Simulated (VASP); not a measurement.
# Lu16HCO in VASP: notebook

Runs on Lu16HCO. Level: PBEsol. Tasks: single point.

Everything below comes from runs of VASP 6.6.1. Logs are shortened: lines on timing, memory, paths and dates and some standing lists are left out, and cuts for length are marked.

### Step 1. The cell of the first run

The cell holds a slab with vacuum, 19 atoms: a = 7.020 Å, b = 7.020 Å, c = 21.345 Å, α = 90.00°, β = 90.00°, γ = 60.00°.

### Step 2. Single point, PBEsol

The input, INCAR:

```
PREC = Accurate
ENCUT = 520
EDIFF = 1E-6
ISMEAR = -1
SIGMA = 0.1
LREAL = Auto
LASPH = True
NELM = 100
ALGO = Normal
ISIF = 2
LWAVE = False
LCHARG = False
GGA = PS
NBANDS = 220
```

The input, KPOINTS:

```
Automatic mesh
0
Gamma
  2 2 1
```

The input, POSCAR:

```
Lu16HCO
1.0
    7.0200000000      0.0000000000      0.0000000000
    3.5100000000      6.0794980000      0.0000000000
    0.0000000000      0.0000000000     21.3450250000
Lu C H O
16 1 1 1
Direct
   -0.1666667215      0.3333334430      0.0468493244
    0.3333332785      0.3333334430      0.0468493244
   -0.1666626916      0.8333253831      0.0468493244
    0.3333373084      0.8333253831      0.0468493244
    0.0414386500      0.0091454919      0.1726069658
    0.5345307554     -0.0481783200      0.1649845807
    0.0655902447      0.5178223597      0.1647456492
    0.5318351917      0.5159307561      0.1812975155
   -0.1589269937      0.3117856112      0.2927333184
    0.3348460442      0.3331854045      0.2980319770
   -0.2311364785      0.8874581421      0.2822390698
    0.3120935078      0.8528500215      0.2972402234
   -0.0305685499      0.0247553334      0.4079826564
    0.4934556142     -0.0091619407      0.4162047128
   -0.0458666062      0.5193685400      0.4139887398
    0.5056098847      0.4751050169      0.4274579205
    0.6984178897      0.1061271835      0.4825902054
    0.7566053306      0.1361625582      0.5272704061
    0.8009901914     -0.1248293856      0.4697769152
```

Potentials or basis: VASP PAW PBE potentials, release 64 (Lu, C, H, O).

The run is started by

```sh
> cat potpaw_PBE.64/Lu/POTCAR potpaw_PBE.64/C/POTCAR potpaw_PBE.64/H/POTCAR potpaw_PBE.64/O/POTCAR > POTCAR
> mpirun -np 4 vasp_std > vasp.out
```

OUTCAR:

```text
PREC = Accurate
   ENCUT = 520
   EDIFF = 1E-6
   ISMEAR = -1
   LREAL = Auto
   LASPH = True
   NELM = 100
   ISIF = 2
   GGA = PS

 ion  position               nearest neighbor table
   1  0.833  0.333  0.047-   5 3.35   8 3.41   3 3.51   4 3.51   2 3.51   2 3.51   4 3.51   3 3.51
                             7 3.57
   2  0.333  0.333  0.047-   7 3.02   6 3.43   4 3.51   3 3.51   1 3.51   1 3.51   3 3.51   4 3.51
                             8 3.69
   3  0.833  0.833  0.047-   6 3.12   7 3.21   1 3.51   2 3.51   4 3.51   4 3.51   2 3.51   1 3.51
                             5 3.56
   4  0.333  0.833  0.047-   6 3.20   5 3.22   8 3.47   2 3.51   1 3.51   3 3.51   3 3.51   1 3.51
                             2 3.51
   5  0.041  0.009  0.173-  12 3.13   9 3.17   4 3.22   6 3.28   1 3.35   7 3.37  11 3.39   8 3.46
                             3 3.56   8 3.57   7 3.66   6 3.78
   6  0.535  0.952  0.165-  11 2.90   8 3.09   3 3.12   4 3.20   5 3.28   2 3.43   7 3.44  12 3.46
                            10 3.67   7 3.68   5 3.78
   7  0.066  0.518  0.165-   2 3.02   3 3.21   8 3.29  10 3.30   5 3.37   6 3.44  11 3.46   1 3.57
                             5 3.66   6 3.68   8 3.77   9 3.78
   8  0.532  0.516  0.181-   9 3.05   6 3.09  12 3.23   7 3.29  10 3.40   1 3.41   5 3.46   4 3.47
                             5 3.57   2 3.69   7 3.77
   9  0.841  0.312  0.293-  13 3.02   8 3.05   5 3.17  15 3.26  12 3.27  11 3.27  10 3.48  16 3.53
                            10 3.55  12 3.76   7 3.78
  10  0.335  0.333  0.298-  11 3.11  14 3.27   7 3.30  16 3.35  15 3.39   8 3.40  12 3.45   9 3.48
                             9 3.55  12 3.57   6 3.67
  11  0.769  0.887  0.282-   6 2.90  10 3.11   9 3.27  14 3.32  12 3.35  13 3.39   5 3.39   7 3.46
                            15 3.59  12 3.71
  12  0.312  0.853  0.297-   5 3.13  13 3.15  14 3.20   8 3.23   9 3.27  11 3.35  10 3.45   6 3.46
                            10 3.57  16 3.61  11 3.71   9 3.76
  13  0.969  0.025  0.408-  17 2.32  19 2.34   9 3.02  12 3.15  16 3.24  11 3.39  15 3.42  14 3.47
                            14 3.57  15 3.60
  14  0.493  0.991  0.416-  19 2.21  17 2.43  12 3.20  10 3.27  15 3.27  11 3.32  16 3.45  13 3.47
                            13 3.57  16 3.59  15 3.75
  15  0.954  0.519  0.414-  19 2.48   9 3.26  14 3.27  16 3.33  10 3.39  13 3.42  11 3.59  13 3.60
                            16 3.74  14 3.75
  16  0.506  0.475  0.427-  17 2.53  13 3.24  15 3.33  10 3.35  14 3.45   9 3.53  14 3.59  12 3.61
                            15 3.74
  17  0.698  0.106  0.483-  18 1.10  19 1.43  13 2.32  14 2.43  16 2.53
  18  0.757  0.136  0.527-  17 1.10
  19  0.801  0.875  0.470-  17 1.43  14 2.21  13 2.34  15 2.48

  LATTYP: Found a hexagonal cell.
 ALAT       =     7.0199997103
 C/A-ratio  =     3.0406019773

  Lattice vectors:

 A1 = (  -3.5100000000,  -6.0794980000,   0.0000000000)
 A2 = (   7.0200000000,   0.0000000000,   0.0000000000)
 A3 = (   0.0000000000,   0.0000000000,  21.3450250000)

Analysis of symmetry for initial positions (statically):
=====================================================================
 Subroutine PRICEL returns:
 Original cell was already a primitive cell.

 Routine SETGRP: Setting up the symmetry group for a
 hexagonal supercell.

 Subroutine GETGRP returns: Found  1 space group operations
 (whereof  1 operations were pure point group operations)
 out of a pool of 24 trial point group operations.

The static configuration has the point symmetry C_1 .

Analysis of symmetry for dynamics (positions and initial velocities):
=====================================================================
 Subroutine PRICEL returns:
 Original cell was already a primitive cell.

 Routine SETGRP: Setting up the symmetry group for a
 hexagonal supercell.

 Subroutine GETGRP returns: Found  1 space group operations
 (whereof  1 operations were pure point group operations)
 out of a pool of 24 trial point group operations.

The dynamic configuration has the point symmetry C_1 .

 Subroutine INISYM returns: Found  1 space group operations
 (whereof  1 operations are pure point group operations),
 and found     1 'primitive' translations

----------------------------------------------------------------------------------------

                                     Primitive cell

  volume of cell :     910.9646

  direct lattice vectors                    reciprocal lattice vectors
     7.020000000  0.000000000  0.000000000     0.142450142 -0.082243633  0.000000000
     3.510000000  6.079498000  0.000000000     0.000000000  0.164487265  0.000000000
     0.000000000  0.000000000 21.345025000     0.000000000  0.000000000  0.046849324

  length of vectors
     7.020000000  7.019999710 21.345025000     0.164487258  0.164487265  0.046849324

  position of ions in fractional coordinates (direct lattice)
     0.833333278  0.333333443  0.046849324
     0.333333278  0.333333443  0.046849324
     0.833337308  0.833325383  0.046849324
     0.333337308  0.833325383  0.046849324
     0.041438650  0.009145492  0.172606966
     0.534530755  0.951821680  0.164984581
[... 11 lines left out ...]
     0.756605331  0.136162558  0.527270406
     0.800990191  0.875170614  0.469776915

  ion indices of the primitive-cell ions
   primitive index   ion index
                 1           1
                 2           2
                 3           3
                 4           4
                 5           5
                 6           6
[... 11 lines left out ...]
                18          18
                19          19

----------------------------------------------------------------------------------------

 KPOINTS: Automatic mesh

Automatic generation of k-mesh.
 Grid dimensions read from file:
 generate k-points for:    2    2    1

 Generating k-lattice:

  Cartesian coordinates                     Fractional coordinates (reciprocal lattice)
     0.071225071 -0.041121816  0.000000000     0.500000000  0.000000000  0.000000000
     0.000000000  0.082243633  0.000000000     0.000000000  0.500000000  0.000000000
     0.000000000  0.000000000  0.046849324     0.000000000  0.000000000  1.000000000

  Length of vectors
     0.082243629  0.082243633  0.046849324

  Shift w.r.t. Gamma in fractional coordinates (k-lattice)
     0.000000000  0.000000000  0.000000000

 Subroutine IBZKPT returns following result:
 ===========================================

 Found      4 irreducible k-points:

 Following reciprocal coordinates:
            Coordinates               Weight
  0.000000  0.000000  0.000000      1.000000
  0.500000  0.000000  0.000000      1.000000
  0.500000  0.500000  0.000000      1.000000
  0.000000  0.500000  0.000000      1.000000
   k-points           NKPTS =      4   k-points in BZ     NKDIM =      4   number of bands    NBANDS=    220
   number of dos      NEDOS =    301   number of ions     NIONS =     19
   total plane-waves  NPLWV = 466560
   dimension x,y,z NGX =    54 NGY =   54 NGZ =  160
   dimension x,y,z NGXF=   108 NGYF=  108 NGZF=  320
   ions per type =              16   1   1   1
   NGX,Y,Z   is equivalent  to a cutoff of  12.79, 12.79, 12.46 a.u.
   NGXF,Y,Z  is equivalent  to a cutoff of  25.58, 25.58, 24.92 a.u.
 SYSTEM =  unknown system
   PREC   = accura    normal or accurate (medium, high low for compatibility)
   ISTART =      0    job   : 0-new  1-cont  2-samecut
   ICHARG =      2    charge: 1-file 2-atom 10-const
   ISPIN  =      1    spin polarized calculation?
   LNONCOLLINEAR =      F non collinear calculations
   LSORBIT =      F    spin-orbit coupling
   LASPH  =      T    aspherical Exc in radial PAW
   ENCUT  =  520.0 eV  38.22 Ry    6.18 a.u.  13.05 13.05 39.69*2*pi/ulx,y,z
   NELM   =    100;   NELMIN=  2; NELMDL= -5     # of ELM steps
   EDIFF  = 0.1E-05   stopping-criterion for ELM
   LREAL  =      T    real-space projection
   EDIFFG = 0.1E-04   stopping-criterion for IOM
   NSW    =      0    number of steps for IOM
[... 5 lines left out ...]
   TEBEG  =    0.0;   TEEND  =   0.0 temperature during run
   PSTRESS=    0.0 pullay stress
   NELECT =     411.0000    total number of electrons
   NUPDOWN=      -1.0000    fix difference up-down
   EMIN   =  10.00;   EMAX   =-10.00  energy-range for DOS
   EFERMI =   0.00;   METHOD = LEGACY
   ISMEAR =    -1;   SIGMA  =   0.10  broadening in eV -4-tet -1-fermi 0-gaus
   EFERMI_NEDOS =   21; number of points for ismear=-14 and -15
   IALGO  =     38    algorithm
   IMIX   =      4    mixing-type and parameters
     AMIX     =   0.40;   BMIX     =  1.00
     AMIX_MAG =   1.60;   BMIX_MAG =  1.00
  volume/ion in A,a.u.               =      47.95       323.55
  Fermi-wavevector in a.u.,A,eV,Ry     =   1.255610  2.372760 21.450370  1.576558
  Thomas-Fermi vector in A             =   2.389359
   LORBIT       =      0    0 simple, 1 ext, 2 COOP (PROOUT), +10 PAW based schemes
   GGA     = PS    functional components
   LHFCALC =     F    Hartree Fock is set to
   AEXX    =    0.0000 exact exchange contribution
   IVDW    =     0    specifies the selected vdW correction
   LEPSILON=     F    determine dielectric tensor
   LRPA    =     F    only Hartree local field effects (RPA)
 non-spin polarized calculation
  energy-cutoff  :      520.00
  volume of cell :      910.96
 maximum number of plane-waves:     24553
 NGX is ok and might be reduce to    54

 number of electron     410.9999974 magnetization

 Free energy of the ion-electron system (eV)
  ---------------------------------------------------
  ext. energy  EPLUGINS =         0.00000000
  ---------------------------------------------------
  free energy    TOTEN  =       -93.27658238 eV

  energy without entropy =      -92.32704823  energy(sigma->0) =      -92.80181530

 E-fermi :  -0.3629     XC(G=0):  -6.4276

 val. band max:       -0.3649886940   @ k =   0.0000   0.5000   0.0000
 cond. band min:      -0.3530085042   @ k =   0.5000   0.0000   0.0000
 fundamental gap:      0.0119801898
 Fermi energy:        -0.3629159123

 k-point     1 :       0.0000    0.0000    0.0000
  band No.  band energies     occupation
      1     -57.1822      2.00000
      2     -57.1518      2.00000
      3     -57.0198      2.00000
      4     -57.0176      2.00000
      5     -56.9456      2.00000
      6     -56.9364      2.00000
[... 869 lines left out ...]
    216       0.3289      0.00198
    217       0.4887      0.00040
 [bands above 217 left out]

------------------------ aborting loop because EDIFF is reached ----------------------------------------

  FORCE on cell =-STRESS in cart. coord.  units (eV):
  Direction    XX          YY          ZZ          XY          YZ          ZX
  --------------------------------------------------------------------------------------
  -------------------------------------------------------------------------------------
  Total       -4.3860143     -8.7610038      3.7955201     -3.5149808     -0.0674514      0.2802417
  in kB       -7.7139910    -15.4085918      6.6754473     -6.1820433     -0.1186315      0.4928808
  external PRESSURE =      -5.4823785 kB  Pullay stress =       0.0000000 kB

 VOLUME and BASIS-vectors are now :
 -----------------------------------------------------------------------------
  energy-cutoff  :      520.00
  volume of cell :      910.96
      direct lattice vectors                 reciprocal lattice vectors
     7.020000000  0.000000000  0.000000000     0.142450142 -0.082243633  0.000000000
     3.510000000  6.079498000  0.000000000     0.000000000  0.164487265  0.000000000
     0.000000000  0.000000000 21.345025000     0.000000000  0.000000000  0.046849324

 POSITION                                       TOTAL-FORCE (eV/Angst)
 -----------------------------------------------------------------------------------
      7.02000      2.02650      1.00000         0.311289      0.278100      0.324707
      3.51000      2.02650      1.00000         0.363649     -0.307839     -0.293336
      8.77500      5.06620      1.00000         0.287183      0.033969     -0.073256
      5.26500      5.06620      1.00000        -0.084371     -0.215545      0.106927
      0.32300      0.05560      3.68430        -0.626543     -0.037551     -0.622620
      7.09330      5.78660      3.52160        -0.043773      1.249853     -0.478097
[... 11 lines left out ...]
      5.78930      0.82780     11.25460        -0.213262      0.009668      0.606313
      8.69480      5.32060     10.02740         0.236447     -0.791578     -0.579815
 -----------------------------------------------------------------------------------
    total drift:                                0.005661      0.005490      0.005248

  FREE ENERGIE OF THE ION-ELECTRON SYSTEM (eV)
  ---------------------------------------------------
  free  energy   TOTEN  =       -93.2765823784 eV

  energy  without entropy=      -92.3270482293  energy(sigma->0) =      -92.80181530
```

Wall time 24 min (4 MPI ranks of Intel Xeon Platinum 8488C (Sapphire Rapids), shared host); peak memory 0.48 GiB.

Results:

```yaml
Free_energy: -93.2766 eV
Largest_force: 1.773 eV/Å
Band_gap_on_the_k_mesh: zero (an odd number of electrons rules out a gap without spin polarisation)
```

Forces in eV/Å, atoms in the order of the input:
```
Lu   0.311  0.278  0.325
Lu   0.364 -0.308 -0.293
Lu   0.287  0.034 -0.073
Lu  -0.084 -0.216  0.107
Lu  -0.627 -0.038 -0.623
Lu  -0.044  1.250 -0.478
Lu  -1.109 -0.172  0.557
Lu  -0.281 -0.683 -0.829
Lu   0.151  1.429  0.163
Lu  -0.470  0.550  0.048
Lu   1.084 -1.305  0.515
Lu   0.194 -0.684 -0.158
Lu  -0.126 -0.774  0.568
Lu   0.197  0.960  0.736
Lu   0.763  0.727  0.371
Lu  -0.280 -1.108 -0.034
C   -0.354  0.840 -0.928
H   -0.213  0.010  0.606
O    0.236 -0.792 -0.580
```

Caveat: the k points lie up to 0.52 Å⁻¹ apart, too coarse for converged energies and pressures of a metal; the atoms stand as in a frame of molecular dynamics; there is no dipole correction, which matters where the two faces differ; the PAW data sets were made with another functional, which shifts forces and pressure a little; spin-orbit coupling is left out, which moves the levels of the heavy elements.

### Step 3. Single point, PBEsol

The input, INCAR:

```
  PREC = Accurate
  ENCUT = 520
  EDIFF = 1E-6
  ISMEAR = -1
  SIGMA = 0.1
  LREAL = Auto
  LASPH = T
  NELM = 100
  ALGO = Normal
  ISIF = 2
  LWAVE = F
  LCHARG = F
  GGA = PS
  NBANDS = 220
```

The input, KPOINTS:

```
regular mesh
0
Gamma
  2 2 1
```

The input, POSCAR:

```
Lu16HCO
1.0
    7.0200000000      0.0000000000      0.0000000000
    3.5100000000      6.0794980000      0.0000000000
    0.0000000000      0.0000000000     21.3450250000
Lu C H O
16 1 1 1
Direct
   -0.1666667215      0.3333334430      0.0468493244
    0.3333332785      0.3333334430      0.0468493244
   -0.1666626916      0.8333253831      0.0468493244
    0.3333373084      0.8333253831      0.0468493244
    0.0422107829     -0.0061024775      0.1686856773
    0.5227454896     -0.0504482442      0.1580274560
    0.0782860140      0.4981003366      0.1649564711
    0.5327983067      0.5146313067      0.1758348842
   -0.1599386752      0.3169998576      0.2961158396
    0.3222882672      0.3383009584      0.2992781690
   -0.2285130224      0.8810431388      0.2849657004
    0.3172284089      0.8495602762      0.2965843329
   -0.0175843179      0.0146558153      0.4047547379
    0.4825905356      0.0055596696      0.4191000011
   -0.0691130453      0.5155195380      0.4139325206
    0.4852988951      0.4952711556      0.4248858926
    0.6913238999      0.1327083256      0.4627823111
    0.6243411457      0.1844231218      0.5095566766
    0.8439205964     -0.1375278025      0.4664271885
```

Potentials or basis: VASP PAW PBE potentials, release 64 (Lu, C, H, O).

The run is started by

```sh
> cat potpaw_PBE.64/Lu/POTCAR potpaw_PBE.64/C/POTCAR potpaw_PBE.64/H/POTCAR potpaw_PBE.64/O/POTCAR > POTCAR
> mpirun -np 4 vasp_std > vasp.out
```

Run time: 20 min. Hardware: 4 MPI ranks of Intel Xeon Platinum 8488C (Sapphire Rapids), shared host; peak memory 0.48 GiB.

The run converged. Its results:

```
Free energy            : -92.7577 eV
Largest force          : 2.232 eV/Å
Band gap on the k mesh : zero (an odd number of electrons rules out a gap without spin polarisation)
```

Forces in eV/Å, atoms in the order of the input:
```
Lu   0.373  0.216  0.205
Lu   0.408 -0.264 -0.513
Lu   0.372 -0.149 -0.180
Lu  -0.281 -0.298 -0.364
Lu  -0.666  0.273 -0.036
Lu   0.649  1.192  0.614
Lu  -1.407  0.125  0.505
Lu  -0.251 -0.870 -0.321
Lu  -0.131  1.217 -0.955
Lu  -0.359  0.556  0.022
Lu   0.739 -1.164 -0.361
Lu   0.353 -0.687 -0.377
Lu   0.367 -0.696  0.490
Lu  -0.201 -0.102  0.097
Lu   1.449  0.997  0.583
Lu   0.036 -1.130 -0.291
C   -0.280 -1.112  0.628
H   -0.072  0.222  1.242
O   -1.098  1.674 -0.988
```

Levels at points of the mesh, in eV from the Fermi level:
```
           k point  band 201  band 202  band 203  band 204  band 205  band 206  band 207  band 208  band 209  band 210
(0.00, 0.00, 0.00)     -0.56     -0.37     -0.33     -0.22     -0.12     -0.06      0.15      0.17      0.27      0.58
(0.50, 0.00, 0.00)     -0.36     -0.31     -0.10     -0.10     -0.04      0.05      0.07      0.10      0.17      0.23
(0.50, 0.50, 0.00)     -0.33     -0.27     -0.16     -0.10     -0.03      0.00      0.02      0.10      0.14      0.23
(0.00, 0.50, 0.00)     -0.30     -0.21     -0.20     -0.15     -0.05      0.00      0.04      0.14      0.18      0.25
```

Caveat: the k points lie up to 0.52 Å⁻¹ apart, too coarse for converged energies and pressures of a metal; the atoms stand as in a frame of molecular dynamics; there is no dipole correction, which matters where the two faces differ; the PAW data sets were made with another functional, which shifts forces and pressure a little; spin-orbit coupling is left out, which moves the levels of the heavy elements.

The gap in the log of VASP goes by the Fermi energy; the results here count the filled bands.